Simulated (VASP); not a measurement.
# AlN (I4/mmm) in VASP: further runs

AlN is run at these levels: LDA; tasks: single point.

Everything below comes from runs of VASP 6.6.1. Logs are shortened: lines on timing, memory, paths and dates and some standing lists are left out, and cuts for length are marked.

## (1) The cell of the first run

The structure is tetragonal, space group I4/mmm (No. 139). The conventional cell has a = 2.741 Å, b = 2.741 Å, c = 3.956 Å, α = 90.00°, β = 90.00°, γ = 90.00°. Al (site symmetry 4/mmm) has 6 N at 1.94 to 1.98 Å within 2.6 Å. Within 2.6 Å of N (site symmetry 4/mmm) lie 6 Al at 1.94 to 1.98 Å.

## (2) Single point, LDA (equal xx and yy strain of -2 %)

The input, INCAR:

```
SYSTEM = AlN
  PREC = Accurate
  ENCUT = 600
  EDIFF = 1E-6
  ISMEAR = -1
  SIGMA = 0.01
  LREAL = .FALSE.
  LASPH = .TRUE.
  NELM = 120
  ALGO = Normal
  ISIF = 2
  LWAVE = .FALSE.
  LCHARG = .TRUE.
  GGA = CA
  LELF = .TRUE.
  LVHAR = .TRUE.
  NBANDS = 11
  GGA_COMPAT = .FALSE.
```

The input, KPOINTS:

```
Automatic mesh
0
G
  12 12 12
  0 0 0
```

The input, POSCAR:

```
AlN
1.0
    0.0000000000      1.9384400000      1.9780000000
    1.9384400000      0.0000000000      1.9780000000
    1.9384400000      1.9384400000      0.0000000000
Al N
1 1
Direct
    0.0000000000      0.0000000000      0.0000000000
    0.5000000000      0.5000000000      0.5000000000
```

Potentials or basis: VASP PAW LDA potentials, release 64 (Al, N).

The run is started by

```bash
$ cat potpaw_LDA.64/Al/POTCAR potpaw_LDA.64/N/POTCAR > POTCAR
$ mpirun -np 1 vasp_std > vasp.out
```

OUTCAR:

```text
SYSTEM = AlN
   PREC = Accurate
   ENCUT = 600
   EDIFF = 1E-6
   ISMEAR = -1
   LREAL = .FALSE.
   LASPH = .TRUE.
   NELM = 120
   ISIF = 2
   GGA = CA

 ion  position               nearest neighbor table
   1  0.000  0.000  0.000-   2 1.94   2 1.94   2 1.94   2 1.94   2 1.98   2 1.98
   2  0.500  0.500  0.500-   1 1.94   1 1.94   1 1.94   1 1.94   1 1.98   1 1.98

  LATTYP: Found a body centered tetragonal cell.
 ALAT       =     2.7413681378
 C/A-ratio  =     1.4430750636

  Lattice vectors:

 A1 = (  -1.9384400000,   0.0000000000,   1.9780000000)
 A2 = (   1.9384400000,   0.0000000000,   1.9780000000)
 A3 = (   0.0000000000,   1.9384400000,  -1.9780000000)

Analysis of symmetry for initial positions (statically):
=====================================================================
 Subroutine PRICEL returns:
 Original cell was already a primitive cell.

 Routine SETGRP: Setting up the symmetry group for a
 body centered tetragonal supercell.

 Subroutine GETGRP returns: Found 16 space group operations
 (whereof 16 operations were pure point group operations)
 out of a pool of 16 trial point group operations.

The static configuration has the point symmetry D_4h.

Analysis of symmetry for dynamics (positions and initial velocities):
=====================================================================
 Subroutine PRICEL returns:
 Original cell was already a primitive cell.

 Routine SETGRP: Setting up the symmetry group for a
 body centered tetragonal supercell.

 Subroutine GETGRP returns: Found 16 space group operations
 (whereof 16 operations were pure point group operations)
 out of a pool of 16 trial point group operations.

The dynamic configuration has the point symmetry D_4h.

 Subroutine INISYM returns: Found 16 space group operations
 (whereof 16 operations are pure point group operations),
 and found     1 'primitive' translations

----------------------------------------------------------------------------------------

                                     Primitive cell

  volume of cell :      14.8649

  direct lattice vectors                    reciprocal lattice vectors
     0.000000000  1.938440000  1.978000000    -0.257939374  0.257939374  0.252780586
     1.938440000  0.000000000  1.978000000     0.257939374 -0.257939374  0.252780586
     1.938440000  1.938440000  0.000000000     0.257939374  0.257939374 -0.252780586

  length of vectors
     2.769482557  2.769482557  2.741368138     0.443805663  0.443805663  0.443805663

  position of ions in fractional coordinates (direct lattice)
     0.000000000  0.000000000  0.000000000
     0.500000000  0.500000000  0.500000000

  ion indices of the primitive-cell ions
   primitive index   ion index
                 1           1
                 2           2

----------------------------------------------------------------------------------------

 KPOINTS: Automatic mesh

Automatic generation of k-mesh.
 Grid dimensions read from file:
 generate k-points for:   12   12   12

 Generating k-lattice:

  Cartesian coordinates                     Fractional coordinates (reciprocal lattice)
    -0.021494948  0.021494948  0.021065049     0.083333333  0.000000000  0.000000000
     0.021494948 -0.021494948  0.021065049     0.000000000  0.083333333  0.000000000
     0.021494948  0.021494948 -0.021065049     0.000000000  0.000000000  0.083333333

  Length of vectors
     0.036983805  0.036983805  0.036983805

  Shift w.r.t. Gamma in fractional coordinates (k-lattice)
     0.000000000  0.000000000  0.000000000

 Subroutine IBZKPT returns following result:
 ===========================================

 Found    163 irreducible k-points:

 Following reciprocal coordinates:
            Coordinates               Weight
  0.000000  0.000000  0.000000      1.000000
  0.083333 -0.000000  0.000000      8.000000
  0.166667  0.000000  0.000000      8.000000
  0.250000  0.000000  0.000000      8.000000
  0.333333 -0.000000  0.000000      8.000000
  0.416667  0.000000  0.000000      8.000000
[... 16 lines left out ...]
  0.500000  0.166667  0.000000      8.000000
 -0.416667  0.166667  0.000000      8.000000
 [... further k-points ...]
   k-points           NKPTS =    163   k-points in BZ     NKDIM =    163   number of bands    NBANDS=     11
   number of dos      NEDOS =    301   number of ions     NIONS =      2
   total plane-waves  NPLWV =  13824
   dimension x,y,z NGX =    24 NGY =   24 NGZ =   24
   dimension x,y,z NGXF=    48 NGYF=   48 NGZF=   48
   ions per type =               1   1
   NGX,Y,Z   is equivalent  to a cutoff of  14.41, 14.41, 14.55 a.u.
   NGXF,Y,Z  is equivalent  to a cutoff of  28.81, 28.81, 29.11 a.u.
 SYSTEM =  AlN
   PREC   = accura    normal or accurate (medium, high low for compatibility)
   ISTART =      0    job   : 0-new  1-cont  2-samecut
   ICHARG =      2    charge: 1-file 2-atom 10-const
   ISPIN  =      1    spin polarized calculation?
   LNONCOLLINEAR =      F non collinear calculations
   LSORBIT =      F    spin-orbit coupling
   LASPH  =      T    aspherical Exc in radial PAW
   ENCUT  =  600.0 eV  44.10 Ry    6.64 a.u.   5.53  5.53  5.48*2*pi/ulx,y,z
   NELM   =    120;   NELMIN=  2; NELMDL= -5     # of ELM steps
   EDIFF  = 0.1E-05   stopping-criterion for ELM
   LREAL  =      F    real-space projection
   EDIFFG = 0.1E-04   stopping-criterion for IOM
   NSW    =      0    number of steps for IOM
   IBRION =     -1    ionic relax: 0-MD 1-quasi-New 2-CG
   NFREE  =      0    steps in history (QN), initial steepest desc. (CG)
   ISIF   =      2    stress and relaxation
   ISYM   =      2    0-nonsym 1-usesym 2-fastsym
   POTIM  = 0.5000    time-step for ionic-motion
   TEBEG  =    0.0;   TEEND  =   0.0 temperature during run
   PSTRESS=    0.0 pullay stress
   NELECT =       8.0000    total number of electrons
   NUPDOWN=      -1.0000    fix difference up-down
   EMIN   =  10.00;   EMAX   =-10.00  energy-range for DOS
   EFERMI =   0.00;   METHOD = LEGACY
   ISMEAR =    -1;   SIGMA  =   0.01  broadening in eV -4-tet -1-fermi 0-gaus
   EFERMI_NEDOS =   21; number of points for ismear=-14 and -15
   IALGO  =     38    algorithm
   IMIX   =      4    mixing-type and parameters
     AMIX     =   0.40;   BMIX     =  1.00
     AMIX_MAG =   1.60;   BMIX_MAG =  1.00
  volume/ion in A,a.u.               =       7.43        50.16
  Fermi-wavevector in a.u.,A,eV,Ry     =   1.331633  2.516421 24.126476  1.773246
  Thomas-Fermi vector in A             =   2.460629
   LORBIT       =      0    0 simple, 1 ext, 2 COOP (PROOUT), +10 PAW based schemes
   GGA     = CA    functional components
   LHFCALC =     F    Hartree Fock is set to
   AEXX    =    0.0000 exact exchange contribution
   IVDW    =     0    specifies the selected vdW correction
   LEPSILON=     F    determine dielectric tensor
   LRPA    =     F    only Hartree local field effects (RPA)
 non-spin polarized calculation
  energy-cutoff  :      600.00
  volume of cell :       14.86
 maximum number of plane-waves:       532
 NGX is ok and might be reduce to    24

 number of electron       8.0000000 magnetization

 Free energy of the ion-electron system (eV)
  ---------------------------------------------------
  ext. energy  EPLUGINS =         0.00000000
  ---------------------------------------------------
  free energy    TOTEN  =       -16.11961516 eV

  energy without entropy =      -16.11961516  energy(sigma->0) =      -16.11961516

 E-fermi :  11.5626     XC(G=0): -13.0774

 val. band max:       11.2397963378   @ k =   0.0000   0.0000   0.0000
 cond. band min:      16.0670139660   @ k =   0.5000   0.0000   0.5000
 fundamental gap:      4.8272176282
 Fermi energy:        11.5626179282

 k-point     1 :       0.0000    0.0000    0.0000
  band No.  band energies     occupation
      1      -7.2631      2.00000
      2      11.1046      2.00000
      3      11.1046      2.00000
      4      11.2398      2.00000
      5      18.5259      0.00000
      6      23.3058      0.00000
      7      23.5967      0.00000
      8      23.5967      0.00000
      9      29.0243      0.00000
     10      29.2227      0.00000
     11      29.9237      0.00000

 k-point     2 :       0.0833   -0.0000    0.0000
  band No.  band energies     occupation
      1      -7.1041      2.00000
      2      10.4124      2.00000
      3      11.0080      2.00000
      4      11.0870      2.00000
      5      18.9218      0.00000
      6      22.8052      0.00000
      7      23.6626      0.00000
      8      23.8543      0.00000
      9      28.1599      0.00000
     10      28.7916      0.00000
     11      30.2645      0.00000

 k-point     3 :       0.1667    0.0000    0.0000
  band No.  band energies     occupation
      1      -6.6356      2.00000
      2       8.6806      2.00000
      3      10.7588      2.00000
      4      10.7911      2.00000
      5      19.3370      0.00000
      6      22.3390      0.00000
      7      24.0730      0.00000
      8      24.3602      0.00000
      9      27.3047      0.00000
     10      27.7342      0.00000
     11      30.4020      0.00000
[... 267 lines left out ...]
 k-point    23 :       0.5000    0.1667    0.0000
  band No.  band energies     occupation
      1      -3.3599      2.00000
      2       2.9750      2.00000
      3       7.9791      2.00000
      4       9.3851      2.00000
      5      19.2025      0.00000
      6      21.2293      0.00000
      7      24.5835      0.00000
      8      24.6108      0.00000
      9      29.8616      0.00000
     10      32.2206      0.00000
     11      33.5833      0.00000

 k-point    24 :      -0.4167    0.1667    0.0000
  band No.  band energies     occupation
      1      -3.1783      2.00000
      2       2.7249      2.00000
      3       7.6861      2.00000
      4       9.5652      2.00000
      5      19.4649      0.00000
      6      21.2435      0.00000
      7      24.2263      0.00000
      8      24.9980      0.00000
      9      30.7061      0.00000
     10      31.9249      0.00000
     11      32.2324      0.00000

 [... further k-points ...]

------------------------ aborting loop because EDIFF is reached ----------------------------------------

  FORCE on cell =-STRESS in cart. coord.  units (eV):
  Direction    XX          YY          ZZ          XY          YZ          ZX
  --------------------------------------------------------------------------------------
  -------------------------------------------------------------------------------------
  Total        2.8707925      2.8707925      1.9696168      0.0000000     -0.0000000      0.0000000
  in kB      309.4221351    309.4221351    212.2908708      0.0000000     -0.0000000      0.0000000
  external PRESSURE =     277.0450470 kB  Pullay stress =       0.0000000 kB

 VOLUME and BASIS-vectors are now :
 -----------------------------------------------------------------------------
  energy-cutoff  :      600.00
  volume of cell :       14.86
      direct lattice vectors                 reciprocal lattice vectors
     0.000000000  1.938440000  1.978000000    -0.257939374  0.257939374  0.252780586
     1.938440000  0.000000000  1.978000000     0.257939374 -0.257939374  0.252780586
     1.938440000  1.938440000  0.000000000     0.257939374  0.257939374 -0.252780586

 POSITION                                       TOTAL-FORCE (eV/Angst)
 -----------------------------------------------------------------------------------
      0.00000      0.00000      0.00000        -0.000000     -0.000000      0.000000
      1.93844      1.93844      1.97800         0.000000      0.000000      0.000000
 -----------------------------------------------------------------------------------
    total drift:                               -0.000000     -0.000000      0.000000

  FREE ENERGIE OF THE ION-ELECTRON SYSTEM (eV)
  ---------------------------------------------------
  free  energy   TOTEN  =       -16.1196151611 eV

  energy  without entropy=      -16.1196151611  energy(sigma->0) =      -16.11961516
```

Run time: 37 s. Hardware: 1 thread of Intel Xeon 8259CL, shared host; peak memory 0.15 GiB.

Results:

```yaml
Free_energy: -16.1196 eV
Pressure: 27.7 GPa
Band_gap_on_the_k_mesh: 4.83 eV (least direct gap 7.29 eV)
```

Stress tensor (GPa, compression positive):
```
30.94  0.00  0.00
 0.00 30.94  0.00
 0.00  0.00 21.23
```

Caveat: the cell differs from its parent crystal (equal xx and yy strain of -2 %); the stress differs along the axes, from 21 to 31 GPa. A k mesh can miss the band edges.

## (3) Single point, LDA (zz strain of -2 %)

Edit INCAR of step 2 so:

```diff
@@ -12,6 +12,4 @@
   LWAVE = .FALSE.
-  LCHARG = .TRUE.
+  LCHARG = .FALSE.
   GGA = CA
-  LELF = .TRUE.
-  LVHAR = .TRUE.
   NBANDS = 11
```

KPOINTS is that of step 2.

The input, POSCAR:

```
AlN
1.0
    0.0000000000      1.9780000000      1.9384400000
    1.9780000000      0.0000000000      1.9384400000
    1.9780000000      1.9780000000      0.0000000000
Al N
1 1
Direct
    0.0000000000      0.0000000000      0.0000000000
    0.5000000000      0.5000000000      0.5000000000
```

Potentials or basis: VASP PAW LDA potentials, release 64 (Al, N).

The run is started by

```bash
$ cat potpaw_LDA.64/Al/POTCAR potpaw_LDA.64/N/POTCAR > POTCAR
$ mpirun -np 1 vasp_std > vasp.out
```

Wall time 34 s (1 thread of Intel Xeon 8259CL, shared host); peak memory 0.15 GiB.

The run converged. Its results:

| Item | Value |
| --- | --- |
| Free energy | -16.1652 eV |
| Pressure | 20.3 GPa |
| Band gap on the k mesh | 4.84 eV (least direct gap 7.01 eV) |

Stress tensor (GPa, compression positive):
```
17.17  0.00  0.00
 0.00 17.17  0.00
 0.00  0.00 26.43
```

Levels at points of the mesh, in eV from the valence-band top:
| k point | band 1 | band 2 | band 3 | band 4 | band 5 | band 6 | band 7 | band 8 | band 9 |
| --- | --- | --- | --- | --- | --- | --- | --- | --- | --- |
| (0.00, 0.00, 0.00) | -18.26 | -0.15 | 0.00 | 0.00 | 7.01 | 12.15 | 12.15 | 12.43 | 17.71 |
| (0.50, 0.00, 0.00) | -14.57 | -8.96 | -1.35 | -1.26 | 6.62 | 11.22 | 11.74 | 14.35 | 16.81 |
| (0.50, 0.50, 0.00) | -13.31 | -7.98 | -3.20 | -3.20 | 4.84 | 5.13 | 15.08 | 18.18 | 18.18 |
| (0.50, 0.00, 0.50) | -13.50 | -8.09 | -3.16 | -2.90 | 5.05 | 5.34 | 14.82 | 18.03 | 18.75 |

Caveat: the cell differs from its parent crystal (zz strain of -2 %); the stress differs along the axes, from 17 to 26 GPa. A k mesh can miss the band edges.

## (4) Single point, LDA (equal xx and yy strain of -1 %)

The input, INCAR:

```
PREC     = Accurate       # precision mode
ENCUT    = 600            # plane-wave cutoff, eV
EDIFF    = 1E-6           # SCF threshold, eV
ISMEAR   = -1             # smearing method
SIGMA    = 0.01           # smearing width, eV
LREAL    = F              # projectors in reciprocal space
LASPH    = T              # aspherical terms in the spheres
NELM     = 120            # most SCF steps
ALGO     = Normal         # electronic algorithm
ISIF     = 2              # what is computed and relaxed
LWAVE    = F              # write WAVECAR
LCHARG   = F              # write CHGCAR
NBANDS   = 11             # bands
GGA_COMPAT= F
```

The input, KPOINTS:

```
regular mesh
0
Gamma
  12 12 12
```

The input, POSCAR:

```
AlN
1.0
    0.0000000000      1.9582200000      1.9780000000
    1.9582200000      0.0000000000      1.9780000000
    1.9582200000      1.9582200000      0.0000000000
Al N
1 1
Direct
    0.0000000000      0.0000000000      0.0000000000
    0.5000000000      0.5000000000      0.5000000000
```

The run is started by

```bash
$ cat potpaw_LDA.64/Al/POTCAR potpaw_LDA.64/N/POTCAR > POTCAR
$ mpirun -np 1 vasp_std > vasp.out
```

It took 34 s on 1 thread of Intel Xeon 8259CL, shared host; peak memory 0.15 GiB.

Results (log left out):

```
Free energy            : -16.1698 eV
Pressure               : 20.0 GPa
Band gap on the k mesh : 4.95 eV (least direct gap 7.02 eV)
```

Stress tensor (GPa, compression positive):
```
21.50  0.00  0.00
 0.00 21.50  0.00
 0.00  0.00 17.08
```

Levels at points of the mesh, in eV from the valence-band top:
```csv
k point,band 1,band 2,band 3,band 4,band 5,band 6,band 7,band 8
"(0.00, 0.00, 0.00)",-18.26,-0.07,-0.07,0.00,7.02,12.14,12.29,12.29
"(0.50, 0.00, 0.00)",-14.57,-8.96,-1.32,-1.27,6.63,11.35,11.59,14.36
"(0.50, 0.50, 0.00)",-13.49,-8.09,-3.03,-3.03,5.05,5.34,14.83,18.39
"(0.50, 0.00, 0.50)",-13.40,-8.04,-3.18,-3.05,4.95,5.23,14.95,18.10
```

Caveat: the cell differs from its parent crystal (equal xx and yy strain of -1 %); the cell stands under pressure.

## (5) Overview

```tsv
cell	gap on the mesh (eV)	pressure (GPa)
a = 2.769, b = 2.769, c = 2.741 Å, angles 60.3, 60.3, 59.3°, 2 atoms	4.83	27.7
a = 2.769, b = 2.769, c = 2.797 Å, angles 59.7, 59.7, 60.7°, 2 atoms	4.84	20.3
a = 2.783, b = 2.783, c = 2.769 Å, angles 60.2, 60.2, 59.7°, 2 atoms	4.95	20.0
```

Alike in all rows: task single point; level LDA; potentials or basis VASP PAW LDA potentials, release 64 (Al, N); no spin polarisation; k mesh 12 × 12 × 12; cutoff (eV) 600; smearing fermi-dirac 0.01 eV.

Caveats: the stress differs along the axes, from 21 to 31 GPa (at least some runs); the stress differs along the axes, from 17 to 26 GPa (at least some runs); the cell stands under pressure (at least some runs).

Absolute energies hang on the potentials; compare differences alone.
